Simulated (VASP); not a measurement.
# ZnSe (Stilleite) (Imm2) in VASP: a series of runs

ZnSe (Stilleite) is run at these levels: PBE; tasks: single point.

Everything below comes from runs of VASP 6.6.1. Logs are shortened: lines on timing, memory, paths and dates and some standing lists are left out, and cuts for length are marked.

### Step 1. The cell of the first run

Symmetry: Imm2, No. 44, orthorhombic system. Conventional cell: a = 3.968 Å, b = 4.048 Å, c = 5.668 Å, α = 90.00°, β = 90.00°, γ = 90.00°. Zn (site symmetry mm2) has 4 Se at 2.44 to 2.47 Å within 3.2 Å. Se (site symmetry mm2) has 4 Zn at 2.44 to 2.47 Å within 3.2 Å.

### Step 2. Single point, PBE

The input, INCAR:

```
PREC = Accurate ; ENCUT = 500
EDIFF = 1E-6 ; ISMEAR = 0
SIGMA = 0.02 ; LREAL = F
LASPH = T ; NELM = 120
ALGO = Normal ; ISIF = 2
LWAVE = F ; LCHARG = F
GGA = PE ; NBANDS = 16
GGA_COMPAT = F
```

The input, KPOINTS:

```
Automatic mesh
0
Gamma
  6 6 6
```

The input, POSCAR:

```
ZnSe
1.0
    0.0283380000      2.8338000000      2.8338000000
    2.8338000000      0.0283380000      2.8338000000
    2.8621380000      2.8621380000      0.0000000000
Zn Se
1 1
Direct
    0.0000000000      0.0000000000      0.0000000000
    0.2500000000      0.2500000000      0.2500000000
```

Potentials or basis: VASP PAW PBE potentials, release 64 (Zn, Se).

The run is started by

```
$ cat potpaw_PBE.64/Zn/POTCAR potpaw_PBE.64/Se/POTCAR > POTCAR
$ mpirun -np 1 vasp_std > vasp.out
```

OUTCAR:

```text
PREC = Accurate
   ENCUT = 500
   EDIFF = 1E-6
   ISMEAR = 0
   LREAL = F
   LASPH = T
   NELM = 120
   ISIF = 2
   GGA = PE

 ion  position               nearest neighbor table
   1  0.000  0.000  0.000-   2 2.44   2 2.44   2 2.47   2 2.47
   2  0.250  0.250  0.250-   1 2.44   1 2.44   1 2.47   1 2.47

  LATTYP: Found a body centered orthorhombic cell.
 ALAT       =     3.9675224091
 B/A-ratio  =     1.0202020202
 C/A-ratio  =     1.4284985479

  Lattice vectors:

 A1 = (   2.8338000000,   0.0283380000,  -2.8338000000)
 A2 = (  -2.8338000000,  -0.0283380000,  -2.8338000000)
 A3 = (   0.0283380000,   2.8338000000,   2.8338000000)

Analysis of symmetry for initial positions (statically):
=====================================================================
 Subroutine PRICEL returns:
 Original cell was already a primitive cell.

 Routine SETGRP: Setting up the symmetry group for a
 body centered orthorhombic supercell.

 Subroutine GETGRP returns: Found  4 space group operations
 (whereof  4 operations were pure point group operations)
 out of a pool of  8 trial point group operations.

The static configuration has the point symmetry C_2v.

Analysis of symmetry for dynamics (positions and initial velocities):
=====================================================================
 Subroutine PRICEL returns:
 Original cell was already a primitive cell.

 Routine SETGRP: Setting up the symmetry group for a
 body centered orthorhombic supercell.

 Subroutine GETGRP returns: Found  4 space group operations
 (whereof  4 operations were pure point group operations)
 out of a pool of  8 trial point group operations.

The dynamic configuration has the point symmetry C_2v.

 Subroutine INISYM returns: Found  4 space group operations
 (whereof  4 operations are pure point group operations),
 and found     1 'primitive' translations

----------------------------------------------------------------------------------------

                                     Primitive cell

  volume of cell :      45.5087

  direct lattice vectors                    reciprocal lattice vectors
     0.028338000  2.833800000  2.833800000    -0.178223765  0.178223765  0.176441527
     2.833800000  0.028338000  2.833800000     0.178223765 -0.178223765  0.176441527
     2.862138000  2.862138000  0.000000000     0.174694581  0.174694581 -0.176441527

  length of vectors
     4.007698582  4.007698582  4.047674377     0.307667082  0.307667082  0.303591841

  position of ions in fractional coordinates (direct lattice)
     0.000000000  0.000000000  0.000000000
     0.250000000  0.250000000  0.250000000

  ion indices of the primitive-cell ions
   primitive index   ion index
                 1           1
                 2           2

----------------------------------------------------------------------------------------

 KPOINTS: Automatic mesh

Automatic generation of k-mesh.
 Grid dimensions read from file:
 generate k-points for:    6    6    6

 Generating k-lattice:

  Cartesian coordinates                     Fractional coordinates (reciprocal lattice)
    -0.029703961  0.029703961  0.029406921     0.166666667  0.000000000  0.000000000
     0.029703961 -0.029703961  0.029406921     0.000000000  0.166666667  0.000000000
     0.029115764  0.029115764 -0.029406921     0.000000000  0.000000000  0.166666667

  Length of vectors
     0.051277847  0.051277847  0.050598640

  Shift w.r.t. Gamma in fractional coordinates (k-lattice)
     0.000000000  0.000000000  0.000000000

 Subroutine IBZKPT returns following result:
 ===========================================

 Found     46 irreducible k-points:

 Following reciprocal coordinates:
            Coordinates               Weight
  0.000000  0.000000  0.000000      1.000000
  0.166667  0.000000  0.000000      4.000000
  0.333333 -0.000000  0.000000      4.000000
  0.500000  0.000000  0.000000      2.000000
  0.166667  0.166667  0.000000      2.000000
  0.333333  0.166667  0.000000      4.000000
[... 16 lines left out ...]
 -0.166667  0.333333  0.166667      4.000000
  0.500000  0.500000  0.166667      4.000000
 [... further k-points ...]
   k-points           NKPTS =     46   k-points in BZ     NKDIM =     46   number of bands    NBANDS=     16
   number of dos      NEDOS =    301   number of ions     NIONS =      2
   total plane-waves  NPLWV =  27000
   dimension x,y,z NGX =    30 NGY =   30 NGZ =   30
   dimension x,y,z NGXF=    60 NGYF=   60 NGZF=   60
   ions per type =               1   1
   NGX,Y,Z   is equivalent  to a cutoff of  12.44, 12.44, 12.32 a.u.
   NGXF,Y,Z  is equivalent  to a cutoff of  24.89, 24.89, 24.64 a.u.
 SYSTEM =  unknown system
   PREC   = accura    normal or accurate (medium, high low for compatibility)
   ISTART =      0    job   : 0-new  1-cont  2-samecut
   ICHARG =      2    charge: 1-file 2-atom 10-const
   ISPIN  =      1    spin polarized calculation?
   LNONCOLLINEAR =      F non collinear calculations
   LSORBIT =      F    spin-orbit coupling
   LASPH  =      T    aspherical Exc in radial PAW
   ENCUT  =  500.0 eV  36.75 Ry    6.06 a.u.   7.31  7.31  7.38*2*pi/ulx,y,z
   NELM   =    120;   NELMIN=  2; NELMDL= -5     # of ELM steps
   EDIFF  = 0.1E-05   stopping-criterion for ELM
   LREAL  =      F    real-space projection
   EDIFFG = 0.1E-04   stopping-criterion for IOM
   NSW    =      0    number of steps for IOM
   IBRION =     -1    ionic relax: 0-MD 1-quasi-New 2-CG
   NFREE  =      0    steps in history (QN), initial steepest desc. (CG)
   ISIF   =      2    stress and relaxation
   ISYM   =      2    0-nonsym 1-usesym 2-fastsym
   POTIM  = 0.5000    time-step for ionic-motion
   TEBEG  =    0.0;   TEEND  =   0.0 temperature during run
   PSTRESS=    0.0 pullay stress
   NELECT =      18.0000    total number of electrons
   NUPDOWN=      -1.0000    fix difference up-down
   EMIN   =  10.00;   EMAX   =-10.00  energy-range for DOS
   EFERMI =   0.00;   METHOD = LEGACY
   ISMEAR =     0;   SIGMA  =   0.02  broadening in eV -4-tet -1-fermi 0-gaus
   EFERMI_NEDOS =   21; number of points for ismear=-14 and -15
   IALGO  =     38    algorithm
   IMIX   =      4    mixing-type and parameters
     AMIX     =   0.40;   BMIX     =  1.00
     AMIX_MAG =   1.60;   BMIX_MAG =  1.00
  volume/ion in A,a.u.               =      22.75       153.55
  Fermi-wavevector in a.u.,A,eV,Ry     =   1.201714  2.270909 19.648383  1.444115
  Thomas-Fermi vector in A             =   2.337515
   LORBIT       =      0    0 simple, 1 ext, 2 COOP (PROOUT), +10 PAW based schemes
   GGA     = PE    functional components
   LHFCALC =     F    Hartree Fock is set to
   AEXX    =    0.0000 exact exchange contribution
   IVDW    =     0    specifies the selected vdW correction
   LEPSILON=     F    determine dielectric tensor
   LRPA    =     F    only Hartree local field effects (RPA)
 non-spin polarized calculation
 Gauss-broadening in eV      SIGMA  =   0.02
  energy-cutoff  :      500.00
  volume of cell :       45.51
 maximum number of plane-waves:      1171
 NGX is ok and might be reduce to    30
   NGX = 15   NGY = 15   NGZ = 15

 number of electron      18.0000010 magnetization

 Free energy of the ion-electron system (eV)
  ---------------------------------------------------
  ext. energy  EPLUGINS =         0.00000000
  ---------------------------------------------------
  free energy    TOTEN  =        -6.01136160 eV

  energy without entropy =       -6.01136160  energy(sigma->0) =       -6.01136160

 E-fermi :   1.7582     XC(G=0):  -9.3205

 val. band max:        1.6543308855   @ k =   0.0000   0.0000   0.0000
 cond. band min:       2.9051384125   @ k =   0.0000   0.0000   0.0000
 fundamental gap:      1.2508075270
 Fermi energy:         1.7581535477

 k-point     1 :       0.0000    0.0000    0.0000
  band No.  band energies     occupation
      1     -11.6426      2.00000
      2      -4.9393      2.00000
      3      -4.9331      2.00000
      4      -4.9267      2.00000
      5      -4.5635      2.00000
      6      -4.5632      2.00000
[... 8 lines left out ...]
     15      13.0770      0.00000
     16      13.0805      0.00000

 k-point     2 :       0.1667    0.0000    0.0000
  band No.  band energies     occupation
      1     -11.4638      2.00000
      2      -4.9231      2.00000
      3      -4.9059      2.00000
      4      -4.8992      2.00000
      5      -4.5657      2.00000
      6      -4.5653      2.00000
[... 8 lines left out ...]
     15      12.0789      0.00000
     16      12.6367      0.00000

 k-point     3 :       0.3333   -0.0000    0.0000
  band No.  band energies     occupation
      1     -11.0621      2.00000
      2      -4.8602      2.00000
      3      -4.8536      2.00000
      4      -4.7672      2.00000
      5      -4.5580      2.00000
      6      -4.5564      2.00000
[... 8 lines left out ...]
     15      12.5531      0.00000
     16      12.7443      0.00000

 k-point     4 :       0.5000    0.0000    0.0000
  band No.  band energies     occupation
      1     -10.8323      2.00000
      2      -4.8428      2.00000
      3      -4.8377      2.00000
      4      -4.5454      2.00000
      5      -4.5438      2.00000
      6      -4.3999      2.00000
[... 8 lines left out ...]
     15      14.6331      0.00000
     16      14.8454      0.00000
[... 324 lines left out ...]
 k-point    22 :      -0.3333    0.3333    0.1667
  band No.  band energies     occupation
      1     -10.6407      2.00000
      2      -4.8203      2.00000
      3      -4.7583      2.00000
      4      -4.5984      2.00000
      5      -4.5700      2.00000
      6      -4.3160      2.00000
[... 8 lines left out ...]
     15      14.6473      0.00000
     16      15.5749      0.00000

 k-point    23 :      -0.1667    0.3333    0.1667
  band No.  band energies     occupation
      1     -10.7880      2.00000
      2      -4.8343      2.00000
      3      -4.7914      2.00000
      4      -4.6942      2.00000
      5      -4.5482      2.00000
      6      -4.4945      2.00000
[... 8 lines left out ...]
     15      14.6266      0.00000
     16      16.1043      0.00000

 k-point    24 :       0.5000    0.5000    0.1667
  band No.  band energies     occupation
      1     -10.6643      2.00000
      2      -4.8698      2.00000
      3      -4.7349      2.00000
      4      -4.6755      2.00000
      5      -4.5276      2.00000
      6      -4.4087      2.00000
[... 8 lines left out ...]
     15      15.1254      0.00000
     16      15.9404      0.00000

 [... further k-points ...]

------------------------ aborting loop because EDIFF is reached ----------------------------------------

  FORCE on cell =-STRESS in cart. coord.  units (eV):
  Direction    XX          YY          ZZ          XY          YZ          ZX
  --------------------------------------------------------------------------------------
  -------------------------------------------------------------------------------------
  Total        0.6838338      0.6838338      0.6801744     -0.3370757      0.0000000      0.0000000
  in kB       24.0750399     24.0750399     23.9462072    -11.8670817      0.0000000      0.0000000
  external PRESSURE =      24.0320957 kB  Pullay stress =       0.0000000 kB

 VOLUME and BASIS-vectors are now :
 -----------------------------------------------------------------------------
  energy-cutoff  :      500.00
  volume of cell :       45.51
      direct lattice vectors                 reciprocal lattice vectors
     0.028338000  2.833800000  2.833800000    -0.178223765  0.178223765  0.176441527
     2.833800000  0.028338000  2.833800000     0.178223765 -0.178223765  0.176441527
     2.862138000  2.862138000  0.000000000     0.174694581  0.174694581 -0.176441527

 POSITION                                       TOTAL-FORCE (eV/Angst)
 -----------------------------------------------------------------------------------
      0.00000      0.00000      0.00000         0.000000      0.000000      0.117213
      1.43107      1.43107      1.41690        -0.000000     -0.000000     -0.117213
 -----------------------------------------------------------------------------------
    total drift:                               -0.000000     -0.000000     -0.000061

  FREE ENERGIE OF THE ION-ELECTRON SYSTEM (eV)
  ---------------------------------------------------
  free  energy   TOTEN  =        -6.0113616029 eV

  energy  without entropy=       -6.0113616029  energy(sigma->0) =       -6.01136160
```

It took 67 s on 1 thread of AMD EPYC 7R13, shared host; peak memory 0.16 GiB.

Results:

- Free energy: -6.0114 eV
- Pressure: 2.4 GPa
- Largest force: 0.117 eV/Å
- Band gap on the k mesh: 1.25 eV, direct

Forces in eV/Å, atoms in the order of the input:
```
Zn   0.000  0.000  0.117
Se   0.000  0.000 -0.117
```

Levels at points of the mesh, in eV from the valence-band top:
| k point | band 5 | band 6 | band 7 | band 8 | band 9 | band 10 | band 11 | band 12 | band 13 | band 14 |
| --- | --- | --- | --- | --- | --- | --- | --- | --- | --- | --- |
| (0.00, 0.00, 0.00) | -6.22 | -6.22 | -0.07 | -0.04 | 0.00 | 1.25 | 5.63 | 5.77 | 5.90 | 9.89 |
| (0.50, 0.00, 0.00) | -6.20 | -6.05 | -5.27 | -0.95 | -0.94 | 2.45 | 6.23 | 6.37 | 8.55 | 10.95 |
| (0.50, 0.50, 0.00) | -6.17 | -6.04 | -4.79 | -2.31 | -2.13 | 2.92 | 3.45 | 10.70 | 11.19 | 11.23 |
| (0.00, 0.00, 0.50) | -6.20 | -6.06 | -5.26 | -0.87 | -0.86 | 2.56 | 6.31 | 6.45 | 8.53 | 10.92 |
| (0.50, 0.00, 0.50) | -6.17 | -6.04 | -4.79 | -2.22 | -2.22 | 2.94 | 3.42 | 10.63 | 11.20 | 11.28 |

### Step 3. Single point, PBE

The input, INCAR:

```
SYSTEM = ZnSe
PREC     = Accurate       ! precision mode
ENCUT    = 500            ! plane-wave cutoff, eV
EDIFF    = 1E-6           ! SCF threshold, eV
ISMEAR   = 0              ! smearing method
SIGMA    = 0.02           ! smearing width, eV
LREAL    = .FALSE.        ! projectors in reciprocal space
LASPH    = .TRUE.         ! aspherical terms in the spheres
NELM     = 120            ! most SCF steps
ALGO     = Normal         ! electronic algorithm
ISIF     = 2              ! what is computed and relaxed
LWAVE    = .FALSE.        ! write WAVECAR
LCHARG   = .FALSE.        ! write CHGCAR
GGA      = PE             ! functional
NBANDS   = 16             ! bands
GGA_COMPAT= .FALSE.
```

The input, KPOINTS:

```
regular mesh
0
G
  6 6 6
  0 0 0
```

The input, POSCAR:

```
ZnSe
1.0
    0.0425070000      2.8338000000      2.8338000000
    2.8338000000      0.0425070000      2.8338000000
    2.8763070000      2.8763070000      0.0000000000
Zn Se
1 1
Direct
    0.0000000000      0.0000000000      0.0000000000
    0.2500000000      0.2500000000      0.2500000000
```

Potentials or basis: VASP PAW PBE potentials, release 64 (Zn, Se).

The run is started by

```
$ cat potpaw_PBE.64/Zn/POTCAR potpaw_PBE.64/Se/POTCAR > POTCAR
$ mpirun -np 1 vasp_std > vasp.out
```

Wall time 55 s (1 thread of AMD EPYC 7R13, shared host); peak memory 0.16 GiB.

Results (log left out):

```yaml
Free_energy: -6.0071 eV
Pressure: 2.5 GPa
Largest_force: 0.176 eV/Å
Band_gap_on_the_k_mesh: 1.23 eV, direct
```

Forces on the atoms (eV/Å):
```
Zn   0.000  0.000  0.176
Se   0.000  0.000 -0.176
```

Stress tensor (GPa, compression positive):
```
 2.46 -1.78  0.00
-1.78  2.46  0.00
 0.00  0.00  2.43
```

Levels at points of the mesh, in eV from the valence-band top:
| k point | band 7 | band 8 | band 9 | band 10 | band 11 | band 12 |
| --- | --- | --- | --- | --- | --- | --- |
| (0.00, 0.00, 0.00) | -0.11 | -0.07 | 0.00 | 1.23 | 5.54 | 5.75 |
| (0.50, 0.00, 0.00) | -5.29 | -0.99 | -0.98 | 2.40 | 6.16 | 6.36 |
| (0.50, 0.50, 0.00) | -4.81 | -2.38 | -2.10 | 2.87 | 3.47 | 10.68 |
| (0.00, 0.00, 0.50) | -5.28 | -0.88 | -0.85 | 2.57 | 6.28 | 6.49 |
| (0.50, 0.00, 0.50) | -4.81 | -2.24 | -2.24 | 2.93 | 3.40 | 10.54 |

A hybrid or GW would open this gap; PBE tends to underestimate it.
